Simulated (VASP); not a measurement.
# BeCd2O in VASP: a series of runs, part 2 of 2

VASP 6.6.1.

## 3. Relaxation of cell and atoms, PBE

This run uses another cell than the first one, of 15.49 Å³/atom.

File INCAR:

```
  ALGO = Normal
  EDIFF = 1E-7
  EDIFFG = -0.08
  ENCUT = 600
  GGA = PE
  GGA_COMPAT = F
  IBRION = 2
  ISIF = 3
  ISMEAR = 0
  LASPH = T
  LCHARG = F
  LREAL = F
  LWAVE = F
  NELM = 120
  NELMIN = 4
  NSW = 36
  PREC = Accurate
  SIGMA = 0.2
```

File KPOINTS:

```
k-points
0
Gamma
  5 5 5
```

File POSCAR:

```
BeCd2O
1.0
    4.3650021800      0.0000000000      0.0000000000
   -2.1825010900      3.7802027700      0.0000000000
    0.0000000000      0.0000000000      3.7547253500
Be Cd O
1 2 1
Direct
    0.0000000000      0.0000000000      0.5000000000
    0.3333333300      0.6666666700      0.5000000000
    0.6666666700      0.3333333300      0.5000000000
    0.0000000000      0.0000000000      0.0000000000
```

Potentials or basis: VASP PAW PBE potentials, release 64 (Be, Cd, O).

The run is started by

```
> cat potpaw_PBE.64/Be/POTCAR potpaw_PBE.64/Cd/POTCAR potpaw_PBE.64/O/POTCAR > POTCAR
> mpirun -np 1 vasp_std > vasp.out
```

Run time: 3.9 min. Hardware: 1 thread of Intel Xeon (Emerald Rapids), shared host; peak memory 0.21 GiB.

It converged, with:

```
Free energy                           : -13.4709 eV
Relaxed volume                        : 19.53 Å³/atom
Relaxed cell                          : a = 5.588 Å, b = 5.588 Å, c = 2.888 Å, α = 90.00°, β = 90.00°, γ = 120.00°
Space group after relaxing (to 0.1 Å) : P6/mmm (No. 191)
Energy gained by relaxing             : 876.1 meV/atom
Ionic steps                           : 12
Pressure after relaxing               : -0.1 GPa
Band gap on the k mesh                : zero (bands 16 and 17 overlap by 2.15 eV)
```

Step by step:
| step | energy change (eV) | largest force (eV/Å) | pressure (GPa) | volume (Å³) |
| --- | --- | --- | --- | --- |
| 1 | 0.0000 | 0.0000 | 12.31 | 61.96 |
| 2 | -2.0127 | 0.0000 | -4.04 | 72.25 |
| 3 | -2.9185 | 0.0000 | -6.55 | 79.55 |
| 4 | -2.8803 | 0.0000 | 1.41 | 91.25 |
| 5 | -3.2821 | 0.0000 | -5.68 | 83.69 |
| 6 | -3.3968 | 0.0000 | -4.24 | 86.45 |
| 7 | -3.3845 | 0.0000 | -4.69 | 85.76 |
| 8 | -3.2213 | 0.0000 | 6.21 | 77.45 |
| 9 | -3.4712 | 0.0000 | -1.42 | 82.54 |
| 10 | -3.4713 | 0.0000 | -1.27 | 82.41 |
| 11 | -3.4954 | 0.0000 | -0.73 | 80.20 |
| 12 | -3.5043 | 0.0000 | -0.14 | 78.11 |

Final structure:
```
Be Cd O
1.0
     5.58824    0.00000    0.00000
    -2.79412    4.83956    0.00000
     0.00000    0.00000    2.88807
Be Cd O
1 2 1
Direct
  0.00000 0.00000 0.50000
  0.33333 0.66667 0.50000
  0.66667 0.33333 0.50000
  0.00000 0.00000 0.00000
```

Levels at points of the mesh, in eV from the Fermi level:
```csv
k point,band 12,band 13,band 14,band 15,band 16,band 17,band 18,band 19,band 20
"(0.00, 0.00, 0.00)",-7.00,-6.19,-4.81,-4.81,-0.84,0.34,0.34,4.10,4.10
```

Caveat: the volume moved by over 15 % at a fixed basis, so the end points are rough.

## 4. Single point, PBE

This run uses another cell than the first one, of 20.56 Å³/atom.

File INCAR:

```
SYSTEM = BeCd2O
ALGO = Normal ; EDIFF = 1E-6
ENCUT = 600 ; GGA = PE
GGA_COMPAT = .FALSE. ; ISIF = 2
ISMEAR = 0 ; LASPH = .TRUE.
LCHARG = .TRUE. ; LELF = .TRUE.
LREAL = .FALSE. ; LVHAR = .TRUE.
LWAVE = .FALSE. ; NBANDS = 24
NELM = 120 ; PREC = Accurate
SIGMA = 0.2
```

File KPOINTS:

```
k-points
0
G
  5 5 5
  0 0 0
```

File POSCAR:

```
BeCd2O
1.0
    2.8876990460     -4.9403698514      0.0000000000
    2.8876990460      4.9403698514      0.0000000000
    0.0000000000      0.0000000000      2.8817939954
Be Cd O
1 2 1
Direct
    0.5000000000      0.5000000000      0.5000000000
    0.1664117047      0.8335882953      0.5000000000
    0.8335882953      0.1664117047      0.5000000000
    0.5000000000      0.5000000000      0.0000000000
```

Potentials or basis: VASP PAW PBE potentials, release 64 (Be, Cd, O).

The run is started by

```
> cat potpaw_PBE.64/Be/POTCAR potpaw_PBE.64/Cd/POTCAR potpaw_PBE.64/O/POTCAR > POTCAR
> mpirun -np 1 vasp_std > vasp.out
```

OUTCAR:

```text
SYSTEM = BeCd2O
   EDIFF = 1E-6
   ENCUT = 600
   GGA = PE
   ISIF = 2
   ISMEAR = 0
   LASPH = .TRUE.
   LREAL = .FALSE.
   NELM = 120
   PREC = Accurate

 ion  position               nearest neighbor table
   1  0.500  0.500  0.500-   4 1.44   4 1.44
   2  0.166  0.834  0.500-   3 3.29   3 3.33   3 3.33
   3  0.834  0.166  0.500-   2 3.29   2 3.33   2 3.33
   4  0.500  0.500  0.000-   1 1.44   1 1.44

  LATTYP: Found a base centered orthorhombic cell.
 ALAT       =     5.7753980920
 B/A-ratio  =     1.7108326639
 C/A-ratio  =     0.4989775509

  Lattice vectors:

 A1 = (   2.8876990460,  -4.9403698514,   0.0000000000)
 A2 = (   2.8876990460,   4.9403698514,   0.0000000000)
 A3 = (   0.0000000000,   0.0000000000,   2.8817939954)

Analysis of symmetry for initial positions (statically):
=====================================================================
 Subroutine PRICEL returns:
 Original cell was already a primitive cell.

 Routine SETGRP: Setting up the symmetry group for a
[... 169 lines left out ...]
  free energy    TOTEN  =       -13.59850978 eV

  energy without entropy =      -13.58745900  energy(sigma->0) =      -13.59298439

 E-fermi :   1.4674     XC(G=0):  -9.1986

 val. band max:        1.2645959893   @ k =  -0.4000   0.2000   0.0000
 cond. band min:       1.5773837760   @ k =   0.4000   0.4000   0.2000
 fundamental gap:      0.3127877867
 Fermi energy:         1.4673700945

 k-point     1 :       0.0000    0.0000    0.0000
  band No.  band energies     occupation
      1     -17.6914      2.00000
      2      -7.9111      2.00000
      3      -7.7951      2.00000
      4      -7.2176      2.00000
      5      -7.1970      2.00000
      6      -7.1348      2.00000
[... 637 lines left out ...]
     23       8.7866      0.00000
     24       9.6854      0.00000

 [... further k-points ...]

------------------------ aborting loop because EDIFF is reached ----------------------------------------

  FORCE on cell =-STRESS in cart. coord.  units (eV):
  Direction    XX          YY          ZZ          XY          YZ          ZX
  --------------------------------------------------------------------------------------
  -------------------------------------------------------------------------------------
  Total        0.1998367      0.3151019     -0.1319977      0.0000000      0.0000000      0.0000000
  in kB        3.8938703      6.1398425     -2.5720100      0.0000000      0.0000000      0.0000000
  external PRESSURE =       2.4872343 kB  Pullay stress =       0.0000000 kB

 VOLUME and BASIS-vectors are now :
 -----------------------------------------------------------------------------
  energy-cutoff  :      600.00
  volume of cell :       82.23
      direct lattice vectors                 reciprocal lattice vectors
     2.887699046 -4.940369851  0.000000000     0.173148237 -0.101206998  0.000000000
     2.887699046  4.940369851  0.000000000     0.173148237  0.101206998  0.000000000
     0.000000000  0.000000000  2.881793995     0.000000000  0.000000000  0.347006067

 POSITION                                       TOTAL-FORCE (eV/Angst)
 -----------------------------------------------------------------------------------
      2.88770      0.00000      1.44090        -0.000000      0.000000      0.000000
      2.88770      3.29610      1.44090        -0.000000     -0.002438      0.000000
      2.88770     -3.29610      1.44090        -0.000000      0.002438      0.000000
      2.88770      0.00000      0.00000         0.000000      0.000000      0.000000
 -----------------------------------------------------------------------------------
    total drift:                                0.000000      0.000000     -0.000000

  FREE ENERGIE OF THE ION-ELECTRON SYSTEM (eV)
  ---------------------------------------------------
  free  energy   TOTEN  =       -13.5985097846 eV

  energy  without entropy=      -13.5874590036  energy(sigma->0) =      -13.59298439
```

Wall time 33 s (1 thread of Intel Xeon 8481C, shared host); peak memory 0.26 GiB.

What came out:

| Quantity | Value |
| --- | --- |
| Free energy | -13.5985 eV |
| Pressure | 0.2 GPa |
| Band gap on the k mesh | zero (bands 16 and 17 overlap by 2.30 eV) |

Forces in eV/Å, atoms in the order of the input:
```
Be   0.000  0.000  0.000
Cd   0.000 -0.002  0.000
Cd   0.000  0.002  0.000
O    0.000  0.000  0.000
```

Stress tensor (GPa, compression positive):
```
 0.39  0.00  0.00
 0.00  0.61  0.00
 0.00  0.00 -0.26
```

Levels at points of the mesh, in eV from the Fermi level:
```tsv
k point	band 14	band 15	band 16	band 17	band 18	band 19
(0.00, 0.00, 0.00)	-4.80	-4.80	-1.18	0.30	0.31	3.82
```

Caveat: the k points lie up to 0.44 Å⁻¹ apart, too coarse for converged energies and pressures of a metal.

## 5. Overview

```tsv
task	cell	gap on the mesh (eV)	pressure (GPa)
single point	a = 5.708, b = 5.708, c = 2.883 Å, angles 90.0, 90.0, 120.0°, 4 atoms, atomic positions A	none	0.4
relaxation of cell and atoms	relaxed from a = 4.365, b = 4.365, c = 3.755 Å, angles 90.0, 90.0, 120.0°, 4 atoms, atomic positions A	none	-0.1
single point	a = 5.722, b = 5.722, c = 2.882 Å, angles 90.0, 90.0, 119.4°, 4 atoms, atomic positions B	none	0.2
```

Alike in all rows: level PBE; potentials or basis VASP PAW PBE potentials, release 64 (Be, Cd, O); no spin polarisation; k mesh 5 × 5 × 5; cutoff (eV) 600; smearing gaussian 0.2 eV.

Caveats: some runs use coarse meshes; the volume moved by over 15 % at a fixed basis, so the end points are rough (at least some runs).

Absolute energies hang on the potentials; compare differences alone.

The gap in the log of VASP goes by the Fermi energy; the results here count the filled bands.